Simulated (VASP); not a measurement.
Write the native input for VASP 6.6.1 that does the following.

```
Task                   : single point
Functional             : LDA
Potentials or basis    : VASP PAW LDA potentials, release 64 (Al)
Cutoff                 : 400 eV
k mesh                 : 15 × 15 × 1
Occupations            : methfessel-paxton, width 0.1 eV
Spin                   : no spin polarisation
Dipole correction      : yes
Further INCAR settings : ALGO = Normal; EDIFF = 1e-06; NBANDS = 14; NELMDL = -8
```

The structure of Al lies in POSCAR:

```
Al
1.0
    1.4415314357      2.4968056874      0.0000000000
   -2.8830628714      0.0000000000      0.0000000000
    0.0000000000      0.0000000000     29.1265616248
Al
4
Direct
    0.6666666667      0.3333333333      0.5467668965
    0.3333333333      0.6666666667      0.6237831209
    0.0000000000      1.0000000000      0.7022928847
    0.6666666667      0.3333333333      0.7805694552
```

One way to write it, as run:

INCAR

```
PREC = Accurate ; ENCUT = 400
EDIFF = 1E-6 ; ISMEAR = 1
SIGMA = 0.1 ; LREAL = False
LASPH = True ; NELM = 120
ALGO = Normal ; ISIF = 2
LWAVE = False ; LCHARG = False
LDIPOL = True ; IDIPOL = 3
DIPOL = 0.5 0.5 0.663 ; GGA = CA
NBANDS = 14 ; GGA_COMPAT = False
NELMDL = -8
```

KPOINTS

```
Automatic mesh
0
Gamma
  15 15 1
```

Potentials or basis: VASP PAW LDA potentials, release 64 (Al).

Launch:

```bash
$ cat potpaw_LDA.64/Al/POTCAR > POTCAR
$ mpirun -np 1 vasp_std > vasp.out
```

It gave:

- Largest force: 0.237 eV/Å
- Band gap on the k mesh: zero (bands 6 and 7 overlap by 1.93 eV)

Wall time 97 s on 1 thread of Intel(R) Xeon(R) Processor (Emerald Rapids), on a shared host, peak memory 0.22 GiB.
